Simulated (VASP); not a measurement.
Bi:

```xyz
2
Lattice="2.2673 1.3090 4.1167 -2.2673 1.3090 4.1167 0.0000 -2.6180 4.1167" Properties=species:S:1:pos:R:3 pbc="T T T"
Bi    0.0000    0.0000    2.8616
Bi    0.0000    0.0000    9.4884
```

Base run:

| Item | Value |
| --- | --- |
| Program | VASP 6.6.1 |
| Functional | r2SCAN |
| Potentials or basis | VASP PAW PBE potentials, release 64 (Bi_d) |
| Cutoff | 520 eV |
| k mesh | 9 × 9 × 9 |
| Occupations | gaussian, width 0.01 eV |
| Spin | no spin polarisation |

Its results: pressure 0.0 GPa; largest force 0.004 eV/Å.

Question: The run is repeated on the same cell with these changes: occupations from gaussian, width 0.01 eV to fermi-dirac, width 1 eV. What comes out?

Answer: Pressure 4.0 GPa; largest force 0.828 eV/Å.

Caveats: the PAW data sets were made with another functional, which shifts forces and pressure a little; the cell stands under pressure (at least some runs); so wide a smearing shifts energies and pressures (at least some runs).

Cost: of two timed runs behind this (r2SCAN single point; inputs of 2 atoms), the shorter needed 4.4 min of wall time and the longer 4.6 min, on one MPI rank of Intel Xeon Platinum 8488C (Sapphire Rapids). Launch command: `mpirun -np 1 vasp_std > vasp.out`. The hosts were shared with other jobs.
